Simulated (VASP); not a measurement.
# AgBr (Fm-3m) in VASP: further runs

The runs below take AgBr through single point, with PBEsol+D4, RPBE, BLYP+D4.

Program: VASP 6.6.1. These are calculated values, not measurements. Logs are shortened: lines on timing, memory, paths and dates and some standing lists are left out, and cuts for length are marked.

## (1) The cell of the first run

It takes space group Fm-3m (No. 225, cubic). Conventional cell: a = 5.740 Å, b = 5.740 Å, c = 5.740 Å, α = 90.00°, β = 90.00°, γ = 90.00°. Ag (site symmetry m-3m) has 6 Br at 2.87 Å within 3.8 Å. Br (site symmetry m-3m) has 6 Ag at 2.87 Å within 3.8 Å.

## (2) Single point, PBEsol+D4

Contents of INCAR:

```
SYSTEM = AgBr
ALGO = Normal
EDIFF = 1E-6
ENCUT = 500
GGA = PS
GGA_COMPAT = .FALSE.
ISIF = 2
ISMEAR = -1
IVDW = 13
LASPH = .TRUE.
LCHARG = .FALSE.
LREAL = .FALSE.
LWAVE = .FALSE.
NBANDS = 16
NELM = 120
PREC = Accurate
SIGMA = 0.05
```

Contents of KPOINTS:

```
k-points
0
G
  8 8 8
  0 0 0
```

Contents of POSCAR:

```
AgBr
1.0
    0.0000000000      2.8701500000      2.8701500000
    2.8701500000      0.0000000000      2.8701500000
    2.8701500000      2.8701500000      0.0000000000
Ag Br
1 1
Direct
    0.0000000000      0.0000000000      0.0000000000
    0.5000000000      0.5000000000      0.5000000000
```

Potentials or basis: VASP PAW PBE potentials, release 64 (Ag, Br).

Run with:

```console
> cat potpaw_PBE.64/Ag/POTCAR potpaw_PBE.64/Br/POTCAR > POTCAR
> mpirun -np 1 vasp_std > vasp.out
```

OUTCAR:

```text
SYSTEM = AgBr
   EDIFF = 1E-6
   ENCUT = 500
   GGA = PS
   ISIF = 2
   ISMEAR = -1
   IVDW = 13
   LASPH = .TRUE.
   LREAL = .FALSE.
   NELM = 120
   PREC = Accurate

 ion  position               nearest neighbor table
   1  0.000  0.000  0.000-   2 2.87   2 2.87   2 2.87   2 2.87   2 2.87   2 2.87
   2  0.500  0.500  0.500-   1 2.87   1 2.87   1 2.87   1 2.87   1 2.87   1 2.87

  LATTYP: Found a face centered cubic cell.
 ALAT       =     5.7403000000

  Lattice vectors:

 A1 = (   0.0000000000,   2.8701500000,   2.8701500000)
 A2 = (   2.8701500000,   0.0000000000,   2.8701500000)
 A3 = (   2.8701500000,   2.8701500000,   0.0000000000)

Analysis of symmetry for initial positions (statically):
=====================================================================
 Subroutine PRICEL returns:
 Original cell was already a primitive cell.

 Routine SETGRP: Setting up the symmetry group for a
 face centered cubic supercell.

 Subroutine GETGRP returns: Found 48 space group operations
 (whereof 48 operations were pure point group operations)
 out of a pool of 48 trial point group operations.

The static configuration has the point symmetry O_h .

Analysis of symmetry for dynamics (positions and initial velocities):
=====================================================================
 Subroutine PRICEL returns:
 Original cell was already a primitive cell.

 Routine SETGRP: Setting up the symmetry group for a
 face centered cubic supercell.

 Subroutine GETGRP returns: Found 48 space group operations
 (whereof 48 operations were pure point group operations)
 out of a pool of 48 trial point group operations.

The dynamic configuration has the point symmetry O_h .

 Subroutine INISYM returns: Found 48 space group operations
 (whereof 48 operations are pure point group operations),
 and found     1 'primitive' translations

----------------------------------------------------------------------------------------

                                     Primitive cell

  volume of cell :      47.2872

  direct lattice vectors                    reciprocal lattice vectors
     0.000000000  2.870150000  2.870150000    -0.174206923  0.174206923  0.174206923
     2.870150000  0.000000000  2.870150000     0.174206923 -0.174206923  0.174206923
     2.870150000  2.870150000  0.000000000     0.174206923  0.174206923 -0.174206923

  length of vectors
     4.059005056  4.059005056  4.059005056     0.301735242  0.301735242  0.301735242

  position of ions in fractional coordinates (direct lattice)
     0.000000000  0.000000000  0.000000000
     0.500000000  0.500000000  0.500000000

  ion indices of the primitive-cell ions
   primitive index   ion index
                 1           1
                 2           2

----------------------------------------------------------------------------------------

 KPOINTS: k-points

Automatic generation of k-mesh.
 Grid dimensions read from file:
 generate k-points for:    8    8    8

 Generating k-lattice:

  Cartesian coordinates                     Fractional coordinates (reciprocal lattice)
    -0.021775865  0.021775865  0.021775865     0.125000000  0.000000000  0.000000000
     0.021775865 -0.021775865  0.021775865     0.000000000  0.125000000  0.000000000
     0.021775865  0.021775865 -0.021775865     0.000000000  0.000000000  0.125000000

  Length of vectors
     0.037716905  0.037716905  0.037716905

  Shift w.r.t. Gamma in fractional coordinates (k-lattice)
     0.000000000  0.000000000  0.000000000

 Subroutine IBZKPT returns following result:
 ===========================================

 Found     29 irreducible k-points:

 Following reciprocal coordinates:
            Coordinates               Weight
  0.000000  0.000000  0.000000      1.000000
  0.125000  0.000000  0.000000      8.000000
  0.250000  0.000000  0.000000      8.000000
  0.375000  0.000000  0.000000      8.000000
  0.500000  0.000000  0.000000      4.000000
  0.125000  0.125000  0.000000      6.000000
[... 16 lines left out ...]
  0.500000  0.250000  0.125000     48.000000
 -0.375000  0.250000  0.125000     24.000000
 [... further k-points ...]
   k-points           NKPTS =     29   k-points in BZ     NKDIM =     29   number of bands    NBANDS=     16
   number of dos      NEDOS =    301   number of ions     NIONS =      2
   total plane-waves  NPLWV =  27000
   dimension x,y,z NGX =    30 NGY =   30 NGZ =   30
   dimension x,y,z NGXF=    60 NGYF=   60 NGZF=   60
   ions per type =               1   1
   NGX,Y,Z   is equivalent  to a cutoff of  12.29, 12.29, 12.29 a.u.
   NGXF,Y,Z  is equivalent  to a cutoff of  24.57, 24.57, 24.57 a.u.
 SYSTEM =  AgBr
   PREC   = accura    normal or accurate (medium, high low for compatibility)
   ISTART =      0    job   : 0-new  1-cont  2-samecut
   ICHARG =      2    charge: 1-file 2-atom 10-const
   ISPIN  =      1    spin polarized calculation?
   LNONCOLLINEAR =      F non collinear calculations
[... 114 lines left out ...]
      6       0.9919      2.00000
[... 8 lines left out ...]
     15      16.6278      0.00000
     16      16.6278      0.00000

 k-point     6 :       0.1250    0.1250    0.0000
  band No.  band energies     occupation
      1     -11.5338      2.00000
      2      -0.1924      2.00000
      3       0.5512      2.00000
      4       0.5512      2.00000
      5       0.6351      2.00000
      6       0.7003      2.00000
[... 8 lines left out ...]
     15      16.1065      0.00000
     16      16.3152      0.00000

 k-point     7 :       0.2500    0.1250    0.0000
  band No.  band energies     occupation
      1     -11.4146      2.00000
      2      -0.7502      2.00000
      3       0.0797      2.00000
      4       0.1267      2.00000
      5       0.7051      2.00000
      6       0.8366      2.00000
[... 8 lines left out ...]
     15      15.9470      0.00000
     16      15.9821      0.00000

 k-point     8 :       0.3750    0.1250    0.0000
  band No.  band energies     occupation
      1     -11.2566      2.00000
      2      -1.2987      2.00000
      3      -0.4918      2.00000
      4      -0.3389      2.00000
      5       0.8272      2.00000
      6       0.9611      2.00000
[... 8 lines left out ...]
     15      16.0695      0.00000
     16      16.5435      0.00000

 k-point     9 :       0.5000    0.1250    0.0000
  band No.  band energies     occupation
      1     -11.1537      2.00000
      2      -1.6616      2.00000
      3      -0.6926      2.00000
      4      -0.6182      2.00000
      5       0.9432      2.00000
      6       1.0041      2.00000
[... 8 lines left out ...]
     15      16.7804      0.00000
     16      16.9536      0.00000
[... 172 lines left out ...]
 k-point    19 :       0.5000    0.3750    0.0000
  band No.  band energies     occupation
      1     -11.1314      2.00000
      2      -0.9186      2.00000
      3      -0.0618      2.00000
      4       0.1026      2.00000
      5       0.6838      2.00000
      6       1.0608      2.00000
[... 8 lines left out ...]
     15      17.8467      0.00000
     16      18.5162      0.00000

 k-point    20 :      -0.3750    0.3750    0.0000
  band No.  band energies     occupation
      1     -11.1051      2.00000
      2      -0.7651      2.00000
      3      -0.6981      2.00000
      4      -0.3251      2.00000
      5       0.8272      2.00000
      6       1.0470      2.00000
[... 8 lines left out ...]
     15      16.4297      0.00000
     16      19.0588      0.00000

 k-point    21 :       0.5000    0.5000    0.0000
  band No.  band energies     occupation
      1     -11.1264      2.00000
      2      -0.8510      2.00000
      3       0.3923      2.00000
      4       0.6266      2.00000
      5       0.6266      2.00000
      6       0.8409      2.00000
[... 8 lines left out ...]
     15      18.3457      0.00000
     16      18.3457      0.00000

 k-point    22 :       0.3750    0.2500    0.1250
  band No.  band energies     occupation
      1     -11.2989      2.00000
      2      -1.1131      2.00000
      3      -0.3038      2.00000
      4       0.0642      2.00000
      5       0.7793      2.00000
      6       0.9189      2.00000
[... 8 lines left out ...]
     15      16.8537      0.00000
     16      17.3679      0.00000

 k-point    23 :       0.5000    0.2500    0.1250
  band No.  band energies     occupation
      1     -11.1779      2.00000
      2      -1.3391      2.00000
      3      -0.5893      2.00000
      4      -0.3246      2.00000
      5       0.8737      2.00000
      6       0.9961      2.00000
[... 8 lines left out ...]
     15      17.1571      0.00000
     16      17.4049      0.00000

 k-point    24 :      -0.3750    0.2500    0.1250
  band No.  band energies     occupation
      1     -11.1262      2.00000
      2      -1.4118      2.00000
      3      -0.6286      2.00000
      4      -0.5897      2.00000
      5       0.9410      2.00000
      6       0.9990      2.00000
[... 8 lines left out ...]
     15      15.9861      0.00000
     16      17.7378      0.00000

 [... further k-points ...]

------------------------ aborting loop because EDIFF is reached ----------------------------------------

  DFT-D4 for vdW energy calculation

  Edisp (eV):   -0.42595

  FORCE on cell =-STRESS in cart. coord.  units (eV):
  Direction    XX          YY          ZZ          XY          YZ          ZX
  --------------------------------------------------------------------------------------
  -------------------------------------------------------------------------------------
  Total      -0.89765    -0.89765    -0.89765    -0.00000    -0.00000     0.00000
  in kB     -30.41413   -30.41413   -30.41413    -0.00000    -0.00000     0.00000
  external pressure =      -30.41 kB  Pullay stress =        0.00 kB

 VOLUME and BASIS-vectors are now :
 -----------------------------------------------------------------------------
  energy-cutoff  :      500.00
  volume of cell :       47.29
      direct lattice vectors                 reciprocal lattice vectors
     0.000000000  2.870150000  2.870150000    -0.174206923  0.174206923  0.174206923
     2.870150000  0.000000000  2.870150000     0.174206923 -0.174206923  0.174206923
     2.870150000  2.870150000  0.000000000     0.174206923  0.174206923 -0.174206923

 POSITION                                       TOTAL-FORCE (eV/Angst)
 -----------------------------------------------------------------------------------
      0.00000      0.00000      0.00000        -0.000000     -0.000000      0.000000
      2.87015      2.87015      2.87015         0.000000      0.000000     -0.000000
 -----------------------------------------------------------------------------------
    total drift:                               -0.000000      0.000000      0.000000

  FREE ENERGIE OF THE ION-ELECTRON SYSTEM (eV)
  ---------------------------------------------------
  free  energy   TOTEN  =        -6.1155769645 eV

  energy  without entropy=       -6.1155072570  energy(sigma->0) =       -6.11554211
```

Run time: 40 s. Hardware: 1 thread of Intel Xeon 8259CL, shared host; peak memory 0.18 GiB.

What came out:

| Item | Value |
| --- | --- |
| Free energy | -6.1156 eV |
| Pressure | -3.0 GPa |
| Band gap on the k mesh | 0.50 eV (least direct gap 2.45 eV) |
| Dispersion energy per atom | -0.213 eV |

Caveat: the cell stands under tension; semilocal functionals underestimate gaps, and a narrow one can read as zero; the PAW data sets were made with another functional, which shifts forces and pressure a little. A k mesh can miss the band edges.

## (3) Single point, PBEsol+D4

This run uses another cell than the first one, of 24.12 Å³/atom.

Contents of INCAR:

```
SYSTEM = AgBr
PREC = Accurate
ENCUT = 500
EDIFF = 1E-6
ISMEAR = -1
SIGMA = 0.05
LREAL = .False.
LASPH = .True.
NELM = 120
ALGO = Normal
ISIF = 2
LWAVE = .False.
LCHARG = .False.
GGA = PS
IVDW = 13
NBANDS = 16
GGA_COMPAT = .False.
```

Contents of KPOINTS:

```
Automatic mesh
0
Gamma
  8 8 8
  0 0 0
```

Contents of POSCAR:

```
AgBr
1.0
    0.0000000000      2.8891581698      2.8891581698
    2.8891581698      0.0000000000      2.8891581698
    2.8891581698      2.8891581698      0.0000000000
Ag Br
1 1
Direct
    0.0000000000      0.0000000000      0.0000000000
    0.5000000000      0.5000000000      0.5000000000
```

Potentials or basis: VASP PAW PBE potentials, release 64 (Ag, Br).

Run with:

```console
> cat potpaw_PBE.64/Ag/POTCAR potpaw_PBE.64/Br/POTCAR > POTCAR
> mpirun -np 1 vasp_std > vasp.out
```

Wall time 40 s (1 thread of Intel Xeon 8259CL, shared host); peak memory 0.18 GiB.

It converged, with:

* Free energy: -6.0955 eV
* Pressure: -3.8 GPa
* Band gap on the k mesh: 0.51 eV (least direct gap 2.39 eV)
* Dispersion energy per atom: -0.209 eV

Levels at points of the mesh, in eV from the valence-band top:
| k point | band 5 | band 6 | band 7 | band 8 | band 9 | band 10 | band 11 | band 12 | band 13 | band 14 |
| --- | --- | --- | --- | --- | --- | --- | --- | --- | --- | --- |
| (0.00, 0.00, 0.00) | -2.74 | -2.74 | -1.88 | -1.88 | -1.88 | 0.51 | 9.81 | 9.81 | 9.81 | 10.93 |
| (0.50, 0.00, 0.00) | -2.44 | -2.44 | -2.11 | 0.00 | 0.00 | 3.60 | 6.39 | 6.67 | 6.67 | 11.98 |
| (0.50, 0.50, 0.00) | -2.77 | -2.58 | -2.34 | -2.34 | -2.25 | 1.51 | 6.94 | 8.82 | 10.81 | 10.81 |

Caveat: the cell stands under tension; semilocal functionals underestimate gaps, and a narrow one can read as zero; the PAW data sets were made with another functional, which shifts forces and pressure a little. A k mesh can miss the band edges.

## (4) Single point, RPBE

Contents of INCAR:

```
ALGO = Normal ; EDIFF = 1E-6
ENCUT = 500 ; GGA = RP
GGA_COMPAT = False ; ISIF = 2
ISMEAR = -1 ; LASPH = True
LCHARG = False ; LREAL = False
LWAVE = False ; NBANDS = 16
NELM = 120 ; PREC = Accurate
SIGMA = 0.05
```

Contents of KPOINTS:

```
k-points
0
Gamma
  8 8 8
```

Contents of POSCAR:

```
AgBr
1.0
    0.0000000000      2.8701500000      2.8701500000
    2.8701500000      0.0000000000      2.8701500000
    2.8701500000      2.8701500000      0.0000000000
Ag Br
1 1
Direct
    0.0000000000      0.0000000000      0.0000000000
    0.5000000000      0.5000000000      0.5000000000
```

Run with:

```console
> cat potpaw_PBE.64/Ag/POTCAR potpaw_PBE.64/Br/POTCAR > POTCAR
> mpirun -np 1 vasp_std > vasp.out
```

It took 37 s on 1 thread of Intel Xeon 8259CL, shared host; peak memory 0.17 GiB.

Results (log left out):

* Free energy: -4.2222 eV
* Pressure: 5.1 GPa
* Band gap on the k mesh: 0.84 eV (least direct gap 2.78 eV)

Levels at points of the mesh, in eV from the valence-band top:
```csv
k point,band 6,band 7,band 8,band 9,band 10,band 11,band 12,band 13
"(0.00, 0.00, 0.00)",-2.77,-1.94,-1.94,-1.94,0.84,9.97,9.97,9.97
"(0.50, 0.00, 0.00)",-2.47,-2.13,0.00,0.00,3.90,6.69,6.86,6.86
"(0.50, 0.50, 0.00)",-2.61,-2.37,-2.37,-2.26,1.72,7.17,9.22,11.19
```

Caveat: the cell stands under pressure; the PAW data sets were made with another functional, which shifts forces and pressure a little. A k mesh can miss the band edges.

## (5) Single point, BLYP+D4

Contents of INCAR:

```
SYSTEM = AgBr
PREC     = Accurate       ! precision mode
ENCUT    = 500            ! plane-wave cutoff, eV
EDIFF    = 1E-6           ! SCF threshold, eV
ISMEAR   = -1             ! smearing method
SIGMA    = 0.05           ! smearing width, eV
LREAL    = .FALSE.        ! projectors in reciprocal space
LASPH    = .TRUE.         ! aspherical terms in the spheres
NELM     = 120            ! most SCF steps
ALGO     = Normal         ! electronic algorithm
ISIF     = 2              ! what is computed and relaxed
LWAVE    = .FALSE.        ! write WAVECAR
LCHARG   = .FALSE.        ! write CHGCAR
GGA      = B5             ! functional
ALDAX    = 1.0          
AGGAX    = 1.0          
AGGAC    = 1.0          
ALDAC    = 0.0          
IVDW     = 13             ! dispersion correction
VDW_S6   = 1.0          
VDW_S8   = 2.34076671   
VDW_A1   = 0.44488865   
VDW_A2   = 4.0933009    
NBANDS   = 16             ! bands
GGA_COMPAT= .FALSE.
```

Contents of KPOINTS:

```
regular mesh
0
G
  8 8 8
  0 0 0
```

POSCAR is that of step 4.

Run with:

```console
> cat potpaw_PBE.64/Ag/POTCAR potpaw_PBE.64/Br/POTCAR > POTCAR
> mpirun -np 1 vasp_std > vasp.out
```

Wall time 53 s (1 thread of Intel Xeon 8259CL, shared host); peak memory 0.18 GiB.

It converged, with:

| Item | Value |
| --- | --- |
| Free energy | -5.5847 eV |
| Pressure | 1.3 GPa |
| Band gap on the k mesh | 0.75 eV (least direct gap 2.65 eV) |
| Dispersion energy per atom | -0.716 eV |

Levels at points of the mesh, in eV from the valence-band top:
| k point | band 6 | band 7 | band 8 | band 9 | band 10 | band 11 | band 12 | band 13 |
| --- | --- | --- | --- | --- | --- | --- | --- | --- |
| (0.00, 0.00, 0.00) | -2.83 | -1.90 | -1.90 | -1.90 | 0.75 | 10.11 | 10.11 | 10.11 |
| (0.50, 0.00, 0.00) | -2.53 | -2.18 | 0.00 | 0.00 | 3.95 | 6.51 | 6.85 | 6.85 |
| (0.50, 0.50, 0.00) | -2.67 | -2.43 | -2.43 | -2.32 | 1.58 | 7.35 | 9.24 | 11.08 |

Caveat: semilocal functionals underestimate gaps, and a narrow one can read as zero; the PAW data sets were made with another functional, which shifts forces and pressure a little. A k mesh can miss the band edges.

## (6) Single point, BLYP+D4

This run uses another cell than the first one, of 24.12 Å³/atom.

Contents of INCAR:

```
PREC = Accurate ; ENCUT = 500
EDIFF = 1E-6 ; ISMEAR = -1
SIGMA = 0.05 ; LREAL = F
LASPH = T ; NELM = 120
ALGO = Normal ; ISIF = 2
LWAVE = F ; LCHARG = T
GGA = B5 ; ALDAX = 1.0
AGGAX = 1.0 ; AGGAC = 1.0
ALDAC = 0.0 ; IVDW = 13
VDW_S6 = 1.0 ; VDW_S8 = 2.34076671
VDW_A1 = 0.44488865 ; VDW_A2 = 4.0933009
LELF = T ; LVHAR = T
NBANDS = 16 ; GGA_COMPAT = F
```

Contents of KPOINTS:

```
Automatic mesh
0
Gamma
  8 8 8
```

Contents of POSCAR:

```
AgBr
1.0
    0.0000000000      2.8891581698      2.8891581698
    2.8891581698      0.0000000000      2.8891581698
    2.8891581698      2.8891581698      0.0000000000
Ag Br
1 1
Direct
    0.0000000000      0.0000000000      0.0000000000
    0.5000000000      0.5000000000      0.5000000000
```

Potentials or basis: VASP PAW PBE potentials, release 64 (Ag, Br).

Run with:

```console
> cat potpaw_PBE.64/Ag/POTCAR potpaw_PBE.64/Br/POTCAR > POTCAR
> mpirun -np 1 vasp_std > vasp.out
```

Wall time 62 s (1 thread of Intel Xeon 8259CL, shared host); peak memory 0.18 GiB.

Results (log left out):

* Free energy: -5.5896 eV
* Pressure: 0.3 GPa
* Band gap on the k mesh: 0.75 eV (least direct gap 2.58 eV)
* Dispersion energy per atom: -0.702 eV

Levels at points of the mesh, in eV from the valence-band top:
```csv
k point,band 7,band 8,band 9,band 10,band 11,band 12
"(0.00, 0.00, 0.00)",-1.83,-1.83,-1.83,0.75,10.11,10.11
"(0.50, 0.00, 0.00)",-2.12,0.00,0.00,4.00,6.39,6.88
"(0.50, 0.50, 0.00)",-2.36,-2.36,-2.27,1.62,7.38,9.15
```

Caveat: semilocal functionals underestimate gaps, and a narrow one can read as zero; the PAW data sets were made with another functional, which shifts forces and pressure a little. A k mesh can miss the band edges.

## (7) The runs side by side

```tsv
level	cell	gap on the mesh (eV)	pressure (GPa)
PBEsol+D4	a = 4.059 Å, angles 60.0°, 2 atoms	0.50	-3.0
PBEsol+D4	a = 4.086 Å, angles 60.0°, 2 atoms	0.51	-3.8
RPBE	a = 4.059 Å, angles 60.0°, 2 atoms	0.84	5.1
BLYP+D4	a = 4.059 Å, angles 60.0°, 2 atoms	0.75	1.3
BLYP+D4	a = 4.086 Å, angles 60.0°, 2 atoms	0.75	0.3
```

Alike in all rows: task single point; potentials or basis VASP PAW PBE potentials, release 64 (Ag, Br); no spin polarisation; k mesh 8 × 8 × 8; cutoff (eV) 500; smearing fermi-dirac 0.05 eV.

On the cell as given the gap runs from 0.50 eV (PBEsol+D4) to 0.84 eV (RPBE). The pressure there spans -3.0 GPa (PBEsol+D4) to 5.1 GPa (RPBE); a positive pressure means that this level wants a larger cell, a negative one a smaller.

Caveats: the PAW data sets were made with another functional, which shifts forces and pressure a little; semilocal functionals underestimate gaps, and a narrow one can read as zero (at least some runs); the cell stands under tension (at least some runs); the cell stands under pressure (at least some runs).

Absolute energies hang on the potentials; compare differences alone.
